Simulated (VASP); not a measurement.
A run of VASP 6.6.1 is set up as follows.

INCAR

```
ALGO     = Normal         # electronic algorithm
EDIFF    = 1E-6           # SCF threshold, eV
ENCUT    = 500            # plane-wave cutoff, eV
GGA      = PE             # functional
GGA_COMPAT= False        
ISIF     = 2              # what is computed and relaxed
ISMEAR   = 0              # smearing method
LASPH    = True           # aspherical terms in the spheres
LCHARG   = True           # write CHGCAR
LELF     = True           # ELF
LREAL    = False          # projectors in reciprocal space
LVHAR    = True         
LWAVE    = False          # write WAVECAR
NBANDS   = 20             # bands
NELM     = 120            # most SCF steps
PREC     = Accurate       # precision mode
SIGMA    = 0.1            # smearing width, eV
```

KPOINTS

```
k-points
0
Gamma
  14 14 8
```

Contents of POSCAR:

```
BiAu
1.0
    2.1538829178     -2.0565934211     -0.0610356444
    2.2145851740      2.1179082182     -0.0013018071
   -0.2427387258      0.0751125844      5.4585725510
Bi Au
1 1
Direct
    0.0000000000      0.0000000000      0.5000000000
    0.0000000000      0.0000000000      0.0000000000
```

Potentials or basis: VASP PAW PBE potentials, release 64 (Bi_d, Au).

The run is started by

```sh
$ cat potpaw_PBE.64/Bi_d/POTCAR potpaw_PBE.64/Au/POTCAR > POTCAR
$ mpirun -np 1 vasp_std > vasp.out
```

(1) Estimate the pressure.

(2) What does it give for the band gap on the k mesh?

## Answers

(1) 9.4 GPa.

(2) zero (bands 13 and 14 overlap by 5.62 eV).

Caveat: the cell differs from its parent crystal (strained); the cell stands under pressure; spin-orbit coupling is left out, which moves the levels of the heavy elements.

Timing: the PBE single point behind this (2 atoms in its input) needed 11 min of wall time on one MPI rank of Intel Xeon 8259CL. The host was shared with other jobs.
